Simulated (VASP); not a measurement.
# Pt (R-3m) in VASP: a series of runs, part 2 of 2

VASP 6.6.1. Earlier steps stand in the parts before.

### Step 4. Single point, r2SCAN (shortest bond scaled by 0.76)

The input, POSCAR:

```
Pt
1.0
    0.0000000000      2.6951100335      2.6951100335
    2.6951100335      0.0000000000      2.6951100335
    2.6951100335      2.6951100335      0.0000000000
Pt
2
Direct
   -0.2150000000     -0.0950000000     -0.0950000000
    0.2150000000      0.0950000000      0.0950000000
```

The input, INCAR.step1:

```
SYSTEM = Pt
  ALGO = Normal
  EDIFF = 1E-5
  ENCUT = 550
  GGA = PE
  GGA_COMPAT = .False.
  ISMEAR = -1
  LASPH = .True.
  LCHARG = .False.
  LREAL = .False.
  LWAVE = .True.
  NBANDS = 17
  NELM = 120
  PREC = Accurate
  SIGMA = 0.05
```

The input, INCAR.step2:

```
SYSTEM = Pt
  ALGO = Normal
  EDIFF = 1E-6
  ENCUT = 550
  GGA_COMPAT = .False.
  ISIF = 2
  ISMEAR = -1
  ISTART = 1
  LASPH = .True.
  LCHARG = .False.
  LMIXTAU = .True.
  LREAL = .False.
  LWAVE = .False.
  METAGGA = R2SCAN
  NBANDS = 17
  NELM = 120
  PREC = Accurate
  SIGMA = 0.05
```

The input, KPOINTS:

```
k-points
0
Gamma
  10 10 10
  0 0 0
```

Potentials or basis: VASP PAW PBE potentials, release 64 (Pt).

Command:

```
$ cat potpaw_PBE.64/Pt/POTCAR > POTCAR
$ cp INCAR.step1 INCAR
$ mpirun -np 1 vasp_std > vasp.out
$ cp INCAR.step2 INCAR
$ mpirun -np 1 vasp_std > vasp.out
```

OUTCAR:

```text
SYSTEM = Pt
   EDIFF = 1E-6
   ENCUT = 550
   ISIF = 2
   ISMEAR = -1
   ISTART = 1
   LASPH = .True.
   LREAL = .False.
   METAGGA = R2SCAN
   NELM = 120
   PREC = Accurate

 ion  position               nearest neighbor table
   1  0.785  0.905  0.905-   2 1.77   2 2.58   2 2.58   2 2.58
   2  0.215  0.095  0.095-   1 1.77   1 2.58   1 2.58   1 2.58

  LATTYP: Found a face centered cubic cell.
 ALAT       =     5.3902200670

  Lattice vectors:

 A1 = (   0.0000000000,   2.6951100335,   2.6951100335)
 A2 = (   2.6951100335,   0.0000000000,   2.6951100335)
 A3 = (   2.6951100335,   2.6951100335,   0.0000000000)

Analysis of symmetry for initial positions (statically):
=====================================================================
 Subroutine PRICEL returns:
 Original cell was already a primitive cell.

 Routine SETGRP: Setting up the symmetry group for a
 face centered cubic supercell.

 Subroutine GETGRP returns: Found 12 space group operations
 (whereof  4 operations were pure point group operations)
 out of a pool of 48 trial point group operations.

The static configuration has the point symmetry C_2h.
 The point group associated with its full space group is D_3d.

Analysis of symmetry for dynamics (positions and initial velocities):
=====================================================================
 Subroutine PRICEL returns:
 Original cell was already a primitive cell.

 Routine SETGRP: Setting up the symmetry group for a
 face centered cubic supercell.

 Subroutine GETGRP returns: Found 12 space group operations
 (whereof  4 operations were pure point group operations)
 out of a pool of 48 trial point group operations.

The dynamic configuration has the point symmetry C_2h.
 The point group associated with its full space group is D_3d.

 Subroutine INISYM returns: Found 12 space group operations
 (whereof  4 operations are pure point group operations),
 and found     1 'primitive' translations

----------------------------------------------------------------------------------------

                                     Primitive cell

[... 111 lines left out ...]
  volume/ion in A,a.u.               =      19.58       132.11
  Fermi-wavevector in a.u.,A,eV,Ry     =   1.308675  2.473036 23.301734  1.712629
  Thomas-Fermi vector in A             =   2.439325
   LORBIT       =      0    0 simple, 1 ext, 2 COOP (PROOUT), +10 PAW based schemes
   METAGGA = R2SCAN    functional components
   LHFCALC =     F    Hartree Fock is set to
   AEXX    =    0.0000 exact exchange contribution
   IVDW    =     0    specifies the selected vdW correction
   LEPSILON=     F    determine dielectric tensor
   LRPA    =     F    only Hartree local field effects (RPA)
 non-spin polarized calculation
  energy-cutoff  :      550.00
  volume of cell :       39.15
 maximum number of plane-waves:      1167
 NGX is ok and might be reduce to    30

 number of electron      20.0000001 magnetization

 Free energy of the ion-electron system (eV)
  ---------------------------------------------------
  ext. energy  EPLUGINS =         0.00000000
  ---------------------------------------------------
  free energy    TOTEN  =       -93.34287522 eV

  energy without entropy =      -93.32541573  energy(sigma->0) =      -93.33414547

 E-fermi :   7.9911     XC(G=0): -12.3503

 val. band max:        7.9892325417   @ k =   0.3000   0.1000  -0.3000
 cond. band min:       8.0026884420   @ k =   0.1000   0.5000   0.3000
 fundamental gap:      0.0134559003
 Fermi energy:         7.9910959070

 k-point     1 :       0.0000    0.0000    0.0000
  band No.  band energies     occupation
      1      -1.0451      2.00000
      2      -0.5729      2.00000
      3      -0.5729      2.00000
      4      -0.1939      2.00000
      5       2.0439      2.00000
      6       2.0439      2.00000
[... 457 lines left out ...]
      4       1.5433      2.00000
      5       2.5509      2.00000
      6       3.4688      2.00000
[... 9 lines left out ...]
     16      20.9301      0.00000
     17      22.0351      0.00000

 [... further k-points ...]

------------------------ aborting loop because EDIFF is reached ----------------------------------------

  FORCE on cell =-STRESS in cart. coord.  units (eV):
  Direction    XX          YY          ZZ          XY          YZ          ZX
  --------------------------------------------------------------------------------------
  -------------------------------------------------------------------------------------
  Total       20.7767340     20.7767340     20.7767340    -20.5737280     20.5737280    -20.5737280
  in kB      850.2142186    850.2142186    850.2142186   -841.9069177    841.9069177   -841.9069177
  external PRESSURE =     850.2142186 kB  Pullay stress =       0.0000000 kB

 VOLUME and BASIS-vectors are now :
 -----------------------------------------------------------------------------
  energy-cutoff  :      550.00
  volume of cell :       39.15
      direct lattice vectors                 reciprocal lattice vectors
     0.000000000  2.695110033  2.695110033    -0.185521182  0.185521182  0.185521182
     2.695110033  0.000000000  2.695110033     0.185521182 -0.185521182  0.185521182
     2.695110033  2.695110033  0.000000000     0.185521182  0.185521182 -0.185521182

 POSITION                                       TOTAL-FORCE (eV/Angst)
 -----------------------------------------------------------------------------------
      4.87815      4.55474      4.55474       -19.076177     19.076177     19.076177
      0.51207      0.83548      0.83548        19.076177    -19.076177    -19.076177
 -----------------------------------------------------------------------------------
    total drift:                                0.000000      0.000000     -0.000000

  FREE ENERGIE OF THE ION-ELECTRON SYSTEM (eV)
  ---------------------------------------------------
  free  energy   TOTEN  =       -93.3428752160 eV

  energy  without entropy=      -93.3254157282  energy(sigma->0) =      -93.33414547
```

OUTCAR.step1:

```text
SYSTEM = Pt
   EDIFF = 1E-5
   ENCUT = 550
   GGA = PE
   ISMEAR = -1
   LASPH = .True.
   LREAL = .False.
[... 702 lines left out ...]
      4.87815      4.55474      4.55474       -19.686175     19.686175     19.686175
      0.51207      0.83548      0.83548        19.686175    -19.686175    -19.686175
 -----------------------------------------------------------------------------------
    total drift:                                0.000000      0.000000     -0.000000

  FREE ENERGIE OF THE ION-ELECTRON SYSTEM (eV)
  ---------------------------------------------------
  free  energy   TOTEN  =        -2.2713443624 eV

  energy  without entropy=       -2.2528001070  energy(sigma->0) =       -2.26207223
```

Run time: 8.4 min. Hardware: 1 thread of Intel Xeon 8259CL, shared host; peak memory 0.22 GiB.

Results:

- Free energy: -93.3429 eV
- Pressure: 85.0 GPa
- Largest force: 33.041 eV/Å
- Band gap on the k mesh: zero (bands 10 and 11 overlap by 2.73 eV)

Forces in eV/Å, atoms in the order of the input:
```
Pt  -19.076  19.076  19.076
Pt   19.076 -19.076 -19.076
```

Caveat: the cell differs from its parent crystal (shortest bond scaled by 0.76); atoms lie so close that the PAW spheres overlap strongly, which falsifies energies and pressures; the cell stands under pressure; the PAW data sets were made with another functional, which shifts forces and pressure a little; spin-orbit coupling is left out, which moves the levels of the heavy elements.

### Step 5. The runs side by side

```csv
cell,gap on the mesh (eV),pressure (GPa),largest force (eV/Å)
"as given, shortest bond scaled by 1.1",none,42.3,3.84
"as given, shortest bond scaled by 0.88",none,48.0,9.45
"as given, shortest bond scaled by 0.76",none,85.0,33.04
```

Alike in all rows: task single point; level r2SCAN; potentials or basis VASP PAW PBE potentials, release 64 (Pt); no spin polarisation; k mesh 10 × 10 × 10; cutoff (eV) 550; smearing fermi-dirac 0.05 eV.

Caveats: the cell stands under pressure; the PAW data sets were made with another functional, which shifts forces and pressure a little; spin-orbit coupling is left out, which moves the levels of the heavy elements; atoms lie so close that the PAW spheres overlap strongly, which falsifies energies and pressures (at least some runs).

Absolute energies hang on the potentials; compare differences alone.
